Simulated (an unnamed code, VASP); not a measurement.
**LiCl: VASP beside the unnamed code**

```
Li Cl
1.0
     3.90622    0.00000    0.00000
    -1.95311    3.38288    0.00000
     0.00000    0.00000   19.02816
Li Cl
6 6
Direct
  0.00000 0.00000 0.18757
  0.00000 0.00000 0.68757
  0.33333 0.66667 0.52058
  0.66667 0.33333 0.02058
  0.33333 0.66667 0.85352
  0.66667 0.33333 0.35352
  0.00000 0.00000 0.31282
  0.00000 0.00000 0.81282
  0.33333 0.66667 0.97926
  0.66667 0.33333 0.47926
  0.33333 0.66667 0.64626
  0.66667 0.33333 0.14626
```

Alike in both runs: functional PBE; k mesh 6 × 6 × 2; occupations gaussian, width 0.02 eV; no spin polarisation.

The unnamed code relaxed the structure, and its values are those at the end. VASP's run is a single point on that final structure, the one shown.

```csv
,VASP,unnamed code
version,VASP 6.6.1,unnamed code
potentials or method,"VASP PAW PBE potentials, release 64 (Li_sv, Cl)","scalar-relativistic, plane waves, PAW"
plane-wave cutoff (eV),520,420
valence electrons in the cell,60,60
```

The unnamed code gave:

- gap on the k mesh at the Fermi level (eV): 5.95
- least direct gap on the mesh (eV): 5.95

Problem. What did VASP give for the same quantities?

Solution. gap on the k mesh at the Fermi level (eV): 5.96; least direct gap on the mesh (eV): 5.96.

Noted on VASP's run: the cutoff is under 1.25 times that of the potentials, so the pressure is a little rough.

Time and hardware:

|  | VASP | unnamed code |
| --- | --- | --- |
| wall time | not given | 33 s |
| run on | 1 core | 1 thread |
| processor | Intel Xeon 8259CL | Arm Neoverse V2 |
| launch command | `mpirun -np 1 vasp_std > vasp.out` | `dft run input.yaml --threads 1 --pin off --max-ram 2560MiB --backend cpu --events-out ev --progress --plain --runs-dir out` |

Each time is that of a single run on a host shared with other jobs, which can slow it. The unnamed code's time covers its whole relaxation, of 3 steps. The unnamed code was a development build. These times show the scale of the cost.
